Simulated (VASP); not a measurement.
**Hf8O17 (a cell with a defect): single point with PBE**

Hf8O17 (a cell with a defect):

```
CELL_PARAMETERS angstrom
0.00000 5.06970 5.10173
5.29432 0.00000 5.10173
5.29432 5.06970 0.00000
ATOMIC_POSITIONS crystal
Hf 0.25617 0.04434 0.01378
Hf 0.77503 0.51209 0.47621
Hf 0.24192 0.49898 0.99957
Hf 0.80461 0.96960 0.48918
Hf 0.28404 0.02744 0.48203
Hf 0.71385 0.54497 0.99305
Hf 0.27957 0.49139 0.46937
Hf 0.82576 0.02207 0.92920
O 0.00953 0.34115 0.08083
O 0.57192 0.80070 0.54249
O 0.35622 0.37149 0.75063
O 0.91334 0.01070 0.16234
O 0.13122 0.38178 0.36130
O 0.62879 0.88820 0.85881
O 0.34799 0.66586 0.08606
O 0.84557 0.16869 0.58537
O 0.16717 0.88963 0.36922
O 0.66060 0.38605 0.87035
O 0.43994 0.10961 0.12885
O 0.93376 0.61751 0.63375
O 0.14755 0.13748 0.75470
O 0.57623 0.56575 0.32052
O 0.12936 0.79660 0.76791
O 0.51884 0.21006 0.40599
O 0.88971 0.69776 0.14735
```

- Program: VASP 6.6.1
- Task: single point
- Functional: PBE
- Potentials or basis: VASP PAW PBE potentials, release 64 (Hf_pv, O)
- Cutoff: 520 eV
- k mesh: 1 × 1 × 1
- Occupations: fermi-dirac, width 0.01 eV
- Spin: no spin polarisation
- Dipole correction: no
- Charge: -2
- Further INCAR settings: ALGO = Normal; EDIFF = 1e-06; NBANDS = 109; NELECT = 184.0

```yaml
Largest_force: 0.116 eV/Å
```

Forces in eV/Å, atoms in the order of the input:
```
Hf   0.096 -0.034 -0.031
Hf  -0.073 -0.068  0.059
Hf   0.049 -0.069 -0.069
Hf  -0.053 -0.022 -0.001
Hf   0.045  0.005  0.007
Hf   0.049 -0.034  0.004
Hf  -0.081  0.040  0.027
Hf  -0.053  0.080  0.025
O   -0.057 -0.028  0.059
O   -0.050 -0.051  0.013
O    0.054 -0.064 -0.034
O    0.016  0.006 -0.010
O   -0.006  0.015 -0.006
O   -0.048  0.027 -0.033
O   -0.050  0.058 -0.008
O    0.042  0.030 -0.018
O    0.022 -0.063  0.024
O   -0.002  0.039  0.039
O    0.043 -0.035 -0.060
O    0.009 -0.028  0.053
O   -0.039  0.067 -0.019
O   -0.026  0.027 -0.042
O    0.050  0.050  0.033
O    0.051  0.039 -0.021
O    0.013  0.012  0.008
```

Levels at points of the mesh, in eV from the Fermi level:
| k point | band 88 | band 89 | band 90 | band 91 | band 92 | band 93 | band 94 | band 95 | band 96 | band 97 |
| --- | --- | --- | --- | --- | --- | --- | --- | --- | --- | --- |
| (0.00, 0.00, 0.00) | -1.09 | -1.00 | -0.90 | -0.69 | -0.36 | 3.84 | 3.90 | 4.23 | 4.27 | 4.33 |

Wall time 76 s on 1 thread of Intel Xeon 8481C, on a shared host, peak memory 0.38 GiB.

Caveat: the k points lie up to 1.06 Å⁻¹ apart, too coarse for converged energies, forces and pressures; the cell carries a net charge on a neutralising background, which shifts energy and pressure; the cell is charged against a uniform background, so pressure and absolute levels hang on convention; spin-orbit coupling is left out, which moves the levels of the heavy elements.
